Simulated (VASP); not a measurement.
Write the native input for VASP 6.6.1 that does the following.

- Task: relaxation of cell and atoms
- Functional: PBE
- Potentials or basis: VASP PAW PBE potentials, release 64 (Li_sv, H)
- Cutoff: 750 eV
- k mesh: 5 × 5 × 5
- Occupations: gaussian, width 0.2 eV
- Spin: no spin polarisation
- Dipole correction: no
- Further INCAR settings: ALGO = Normal; EDIFF = 1e-07; IBRION = 2; EDIFFG = -0.08; NSW = 36; ISIF = 3

The structure of Li3H2 lies in POSCAR:

```
Li3H2
1.0
    4.1979915600      0.0000000000      0.0000000000
   -2.0989957800      3.6355673400      0.0000000000
    0.0000000000      0.0000000000      3.3247257300
Li H
3 2
Direct
    0.5000000000      0.0000000000      0.0000000000
    0.0000000000      0.5000000000      0.0000000000
    0.5000000000      0.5000000000      0.0000000000
    0.0000000000      0.0000000000      0.6910668400
    0.0000000000      0.0000000000      0.3089331600
```

The cell was generated, and may not be a known phase.

These files were run (other wordings do the same):

INCAR

```
PREC = Accurate ; ENCUT = 750
EDIFF = 1E-7 ; ISMEAR = 0
SIGMA = 0.2 ; LREAL = False
LASPH = True ; NELM = 120
ALGO = Normal ; ISIF = 3
LWAVE = False ; LCHARG = False
GGA = PE ; IBRION = 2
NSW = 36 ; EDIFFG = -0.08
GGA_COMPAT = False ; NELMIN = 4
```

KPOINTS

```
regular mesh
0
Gamma
  5 5 5
```

Potentials or basis: VASP PAW PBE potentials, release 64 (Li_sv, H).

Command:

```bash
$ cat potpaw_PBE.64/Li_sv/POTCAR potpaw_PBE.64/H/POTCAR > POTCAR
$ mpirun -np 1 vasp_std > vasp.out
```

It gave:

| Property | Result |
| --- | --- |
| Relaxed volume | 16.69 Å³/atom |
| Relaxed cell | a = 5.760 Å, b = 5.760 Å, c = 2.904 Å, α = 90.00°, β = 90.00°, γ = 120.00° |
| Space group after relaxing (to 0.1 Å) | P6/mmm (No. 191) |
| Pressure after relaxing | -0.1 GPa |
| Largest force after relaxing | 0.012 eV/Å |
| Band gap on the k mesh | zero (an odd number of electrons rules out a gap without spin polarisation) |

Caveat: the k points lie up to 0.43 Å⁻¹ apart in the final cell, too coarse for converged energies and pressures of a metal; the volume moved by over 15 % at a fixed basis, so the end points are rough.

Run time: 3.4 min on 1 thread of Intel Xeon 8481C, with other jobs on the host, peak memory 0.2 GiB.
